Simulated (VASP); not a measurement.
# BaO6 (Pm-3m) in VASP: single point with PBE

Aim: the single point of BaO6 with PBE.

All numbers are computed with VASP 6.6.1; they aren't measurements. Logs are shortened: lines on timing, memory, paths and dates and some standing lists are left out, and cuts for length are marked.

**1. The cell of the first run**

The structure is cubic, space group Pm-3m (No. 221). The conventional cell has a = 4.825 Å, b = 4.825 Å, c = 4.825 Å, α = 90.00°, β = 90.00°, γ = 90.00°. Ba (site symmetry m-3m) has 24 O at 3.47 Å within 4.6 Å. Within 1.7 Å of O (site symmetry 4mm) lie 1 O at 1.31 Å.

**2. Single point, PBE**

INCAR

```
SYSTEM = BaO6
ALGO     = Normal         ! electronic algorithm
EDIFF    = 1E-6           ! SCF threshold, eV
ENCUT    = 1340           ! plane-wave cutoff, eV
GGA      = PE             ! functional
GGA_COMPAT= .False.      
ISIF     = 2              ! what is computed and relaxed
ISMEAR   = 0              ! smearing method
LASPH    = .True.         ! aspherical terms in the spheres
LCHARG   = .False.        ! write CHGCAR
LREAL    = .False.        ! projectors in reciprocal space
LWAVE    = .False.        ! write WAVECAR
NBANDS   = 32             ! bands
NELM     = 120            ! most SCF steps
PREC     = Accurate       ! precision mode
SIGMA    = 0.1            ! smearing width, eV
```

KPOINTS

```
k-points
0
Gamma
  4 4 4
  0 0 0
```

POSCAR

```
BaO6
1.0
    4.8254597491      0.0000000000      0.0000000000
    0.0000000000      4.8254597491      0.0000000000
    0.0000000000      0.0000000000      4.8254597491
Ba O
1 6
Direct
    0.0000000000      0.0000000000      0.0000000000
    0.5000000000      0.5000000000      0.1354278065
    0.5000000000      0.5000000000      0.8645721935
    0.1354278065      0.5000000000      0.5000000000
    0.8645721935      0.5000000000      0.5000000000
    0.5000000000      0.1354278065      0.5000000000
    0.5000000000      0.8645721935      0.5000000000
```

Potentials or basis: VASP PAW PBE potentials, release 64 (Ba_sv, O_h).

Launch:

```bash
$ cat potpaw_PBE.64/Ba_sv/POTCAR potpaw_PBE.64/O_h/POTCAR > POTCAR
$ mpirun -np 1 vasp_std > vasp.out
```

OUTCAR:

```text
SYSTEM = BaO6
   EDIFF = 1E-6
   ENCUT = 1340
   GGA = PE
   ISIF = 2
   ISMEAR = 0
   LASPH = .True.
   LREAL = .False.
   NELM = 120
   PREC = Accurate

 ion  position               nearest neighbor table
   1  0.000  0.000  0.000-
   2  0.500  0.500  0.135-   3 1.31
   3  0.500  0.500  0.865-   2 1.31
   4  0.135  0.500  0.500-   5 1.31
   5  0.865  0.500  0.500-   4 1.31
   6  0.500  0.135  0.500-   7 1.31
   7  0.500  0.865  0.500-   6 1.31

  LATTYP: Found a simple cubic cell.
 ALAT       =     4.8254597491

  Lattice vectors:

 A1 = (   4.8254597491,   0.0000000000,   0.0000000000)
 A2 = (   0.0000000000,   4.8254597491,   0.0000000000)
 A3 = (   0.0000000000,   0.0000000000,   4.8254597491)

Analysis of symmetry for initial positions (statically):
=====================================================================
 Subroutine PRICEL returns:
 Original cell was already a primitive cell.

 Routine SETGRP: Setting up the symmetry group for a
 simple cubic supercell.

 Subroutine GETGRP returns: Found 48 space group operations
 (whereof 48 operations were pure point group operations)
 out of a pool of 48 trial point group operations.

The static configuration has the point symmetry O_h .

Analysis of symmetry for dynamics (positions and initial velocities):
=====================================================================
 Subroutine PRICEL returns:
 Original cell was already a primitive cell.

 Routine SETGRP: Setting up the symmetry group for a
 simple cubic supercell.

 Subroutine GETGRP returns: Found 48 space group operations
 (whereof 48 operations were pure point group operations)
 out of a pool of 48 trial point group operations.

The dynamic configuration has the point symmetry O_h .

 Subroutine INISYM returns: Found 48 space group operations
 (whereof 48 operations are pure point group operations),
 and found     1 'primitive' translations

----------------------------------------------------------------------------------------

                                     Primitive cell

  volume of cell :     112.3611

  direct lattice vectors                    reciprocal lattice vectors
     4.825459749  0.000000000  0.000000000     0.207234140  0.000000000  0.000000000
     0.000000000  4.825459749  0.000000000     0.000000000  0.207234140  0.000000000
     0.000000000  0.000000000  4.825459749     0.000000000  0.000000000  0.207234140

  length of vectors
     4.825459749  4.825459749  4.825459749     0.207234140  0.207234140  0.207234140

  position of ions in fractional coordinates (direct lattice)
     0.000000000  0.000000000  0.000000000
     0.500000000  0.500000000  0.135427806
     0.500000000  0.500000000  0.864572194
     0.135427806  0.500000000  0.500000000
     0.864572194  0.500000000  0.500000000
     0.500000000  0.135427806  0.500000000
     0.500000000  0.864572194  0.500000000

  ion indices of the primitive-cell ions
   primitive index   ion index
                 1           1
                 2           2
                 3           3
                 4           4
                 5           5
                 6           6
                 7           7

----------------------------------------------------------------------------------------

 KPOINTS: k-points

Automatic generation of k-mesh.
 Grid dimensions read from file:
 generate k-points for:    4    4    4

 Generating k-lattice:

  Cartesian coordinates                     Fractional coordinates (reciprocal lattice)
     0.051808535  0.000000000  0.000000000     0.250000000  0.000000000  0.000000000
     0.000000000  0.051808535  0.000000000     0.000000000  0.250000000  0.000000000
     0.000000000  0.000000000  0.051808535     0.000000000  0.000000000  0.250000000

  Length of vectors
     0.051808535  0.051808535  0.051808535

  Shift w.r.t. Gamma in fractional coordinates (k-lattice)
     0.000000000  0.000000000  0.000000000

 Subroutine IBZKPT returns following result:
 ===========================================

 Found     10 irreducible k-points:

 Following reciprocal coordinates:
            Coordinates               Weight
  0.000000  0.000000  0.000000      1.000000
  0.250000  0.000000  0.000000      6.000000
  0.500000  0.000000  0.000000      3.000000
  0.250000  0.250000  0.000000     12.000000
  0.500000  0.250000  0.000000     12.000000
  0.500000  0.500000  0.000000      3.000000
  0.250000  0.250000  0.250000      8.000000
  0.500000  0.250000  0.250000     12.000000
  0.500000  0.500000  0.250000      6.000000
  0.500000  0.500000  0.500000      1.000000
   k-points           NKPTS =     10   k-points in BZ     NKDIM =     10   number of bands    NBANDS=     32
   number of dos      NEDOS =    301   number of ions     NIONS =      7
   total plane-waves  NPLWV = 216000
   dimension x,y,z NGX =    60 NGY =   60 NGZ =   60
   dimension x,y,z NGXF=   120 NGYF=  120 NGZF=  120
   ions per type =               1   6
   NGX,Y,Z   is equivalent  to a cutoff of  20.67, 20.67, 20.67 a.u.
   NGXF,Y,Z  is equivalent  to a cutoff of  41.34, 41.34, 41.34 a.u.
 SYSTEM =  BaO6
   PREC   = accura    normal or accurate (medium, high low for compatibility)
   ISTART =      0    job   : 0-new  1-cont  2-samecut
   ICHARG =      2    charge: 1-file 2-atom 10-const
   ISPIN  =      1    spin polarized calculation?
   LNONCOLLINEAR =      F non collinear calculations
   LSORBIT =      F    spin-orbit coupling
   LASPH  =      T    aspherical Exc in radial PAW
   ENCUT  = 1340.0 eV  98.49 Ry    9.92 a.u.  14.40 14.40 14.40*2*pi/ulx,y,z
   NELM   =    120;   NELMIN=  2; NELMDL= -5     # of ELM steps
   EDIFF  = 0.1E-05   stopping-criterion for ELM
   LREAL  =      F    real-space projection
[... 7 lines left out ...]
   TEBEG  =    0.0;   TEEND  =   0.0 temperature during run
   PSTRESS=    0.0 pullay stress
   NELECT =      46.0000    total number of electrons
   NUPDOWN=      -1.0000    fix difference up-down
   EMIN   =  10.00;   EMAX   =-10.00  energy-range for DOS
   EFERMI =   0.00;   METHOD = LEGACY
   ISMEAR =     0;   SIGMA  =   0.10  broadening in eV -4-tet -1-fermi 0-gaus
   EFERMI_NEDOS =   21; number of points for ismear=-14 and -15
   IALGO  =     38    algorithm
   IMIX   =      4    mixing-type and parameters
     AMIX     =   0.40;   BMIX     =  1.00
     AMIX_MAG =   1.60;   BMIX_MAG =  1.00
  volume/ion in A,a.u.               =      16.05       108.32
  Fermi-wavevector in a.u.,A,eV,Ry     =   1.215595  2.297141 20.104922  1.477670
  Thomas-Fermi vector in A             =   2.350976
   LORBIT       =      0    0 simple, 1 ext, 2 COOP (PROOUT), +10 PAW based schemes
   GGA     = PE    functional components
   LHFCALC =     F    Hartree Fock is set to
   AEXX    =    0.0000 exact exchange contribution
   IVDW    =     0    specifies the selected vdW correction
   LEPSILON=     F    determine dielectric tensor
   LRPA    =     F    only Hartree local field effects (RPA)
 non-spin polarized calculation
 Gauss-broadening in eV      SIGMA  =   0.10
  energy-cutoff  :     1340.00
  volume of cell :      112.36
 maximum number of plane-waves:     12568
 NGX is ok and might be reduce to    60
   NGX = 29   NGY = 29   NGZ = 29

 number of electron      46.0000003 magnetization

 Free energy of the ion-electron system (eV)
  ---------------------------------------------------
  ext. energy  EPLUGINS =         0.00000000
  ---------------------------------------------------
  free energy    TOTEN  =       -34.29729717 eV

  energy without entropy =      -34.26947207  energy(sigma->0) =      -34.28338462

 E-fermi :   2.5573     XC(G=0):  -8.8047

 val. band max:        2.5559664820   @ k =   0.5000   0.5000   0.2500
 cond. band min:       2.6218473905   @ k =   0.5000   0.5000   0.5000
 fundamental gap:      0.0658809084
 Fermi energy:         2.5573248712

 k-point     1 :       0.0000    0.0000    0.0000
  band No.  band energies     occupation
      1     -26.9982      2.00000
      2     -22.0663      2.00000
      3     -21.6713      2.00000
      4     -21.6713      2.00000
      5     -12.0813      2.00000
      6     -12.0813      2.00000
[... 24 lines left out ...]
     31       6.1661      0.00000
     32      10.5303      0.00000

 k-point     2 :       0.2500    0.0000    0.0000
  band No.  band energies     occupation
      1     -26.9950      2.00000
      2     -22.0221      2.00000
      3     -21.7231      2.00000
      4     -21.6707      2.00000
      5     -12.0890      2.00000
      6     -12.0413      2.00000
[... 24 lines left out ...]
     31       6.2488      0.00000
     32      10.3877      0.00000

 k-point     3 :       0.5000    0.0000    0.0000
  band No.  band energies     occupation
      1     -26.9918      2.00000
      2     -21.9524      2.00000
      3     -21.8003      2.00000
      4     -21.6700      2.00000
      5     -12.0966      2.00000
      6     -11.9927      2.00000
[... 24 lines left out ...]
     31       7.6930      0.00000
     32       7.7460      0.00000

 k-point     4 :       0.2500    0.2500    0.0000
  band No.  band energies     occupation
      1     -26.9921      2.00000
      2     -21.9798      2.00000
      3     -21.7389      2.00000
      4     -21.7002      2.00000
      5     -12.1687      2.00000
      6     -12.0563      2.00000
[... 164 lines left out ...]
     31       7.6648      0.00000
     32       8.8227      0.00000

 k-point     9 :       0.5000    0.5000    0.2500
  band No.  band energies     occupation
      1     -26.9845      2.00000
      2     -21.8068      2.00000
      3     -21.8026      2.00000
      4     -21.8026      2.00000
      5     -12.8403      2.00000
      6     -12.0800      2.00000
[... 24 lines left out ...]
     31       7.9382      0.00000
     32       8.3889      0.00000

 k-point    10 :       0.5000    0.5000    0.5000
  band No.  band energies     occupation
      1     -26.9825      2.00000
      2     -21.8010      2.00000
      3     -21.8010      2.00000
      4     -21.8010      2.00000
      5     -13.0651      2.00000
      6     -12.0922      2.00000
[... 24 lines left out ...]
     31       7.8914      0.00000
     32       7.8947      0.00000

------------------------ aborting loop because EDIFF is reached ----------------------------------------

  FORCE on cell =-STRESS in cart. coord.  units (eV):
  Direction    XX          YY          ZZ          XY          YZ          ZX
  --------------------------------------------------------------------------------------
  -------------------------------------------------------------------------------------
  Total       -0.2830369     -0.2830369     -0.2830369      0.0000000      0.0000000      0.0000000
  in kB       -4.0358733     -4.0358733     -4.0358733      0.0000000      0.0000000      0.0000000
  external PRESSURE =      -4.0358733 kB  Pullay stress =       0.0000000 kB

 VOLUME and BASIS-vectors are now :
 -----------------------------------------------------------------------------
  energy-cutoff  :     1340.00
  volume of cell :      112.36
      direct lattice vectors                 reciprocal lattice vectors
     4.825459749  0.000000000  0.000000000     0.207234140  0.000000000  0.000000000
     0.000000000  4.825459749  0.000000000     0.000000000  0.207234140  0.000000000
     0.000000000  0.000000000  4.825459749     0.000000000  0.000000000  0.207234140

 POSITION                                       TOTAL-FORCE (eV/Angst)
 -----------------------------------------------------------------------------------
      0.00000      0.00000      0.00000         0.000000      0.000000      0.000000
      2.41273      2.41273      0.65350         0.000000      0.000000      0.028958
      2.41273      2.41273      4.17196        -0.000000      0.000000     -0.028958
      0.65350      2.41273      2.41273         0.028958      0.000000     -0.000000
      4.17196      2.41273      2.41273        -0.028958     -0.000000      0.000000
      2.41273      0.65350      2.41273        -0.000000      0.028958     -0.000000
      2.41273      4.17196      2.41273         0.000000     -0.028958      0.000000
 -----------------------------------------------------------------------------------
    total drift:                                0.000000      0.000000     -0.000000

  FREE ENERGIE OF THE ION-ELECTRON SYSTEM (eV)
  ---------------------------------------------------
  free  energy   TOTEN  =       -34.2972971661 eV

  energy  without entropy=      -34.2694720704  energy(sigma->0) =      -34.28338462
```

Wall time 80 s (1 thread of Intel Xeon 6975P-C (Granite Rapids), shared host); peak memory 0.52 GiB.

Results:

- Free energy: -34.2973 eV
- Pressure: -0.4 GPa
- Largest force: 0.029 eV/Å
- Band gap on the k mesh: zero (bands 23 and 24 overlap by 1.14 eV)

Forces on the atoms (eV/Å):
```
Ba   0.000  0.000  0.000
O    0.000  0.000  0.029
O    0.000  0.000 -0.029
O    0.029  0.000  0.000
O   -0.029  0.000  0.000
O    0.000  0.029  0.000
O    0.000 -0.029  0.000
```

Caveat: spin-orbit coupling is left out, which moves the levels of the heavy elements.

The gap in the log of VASP goes by the Fermi energy; the results here count the filled bands.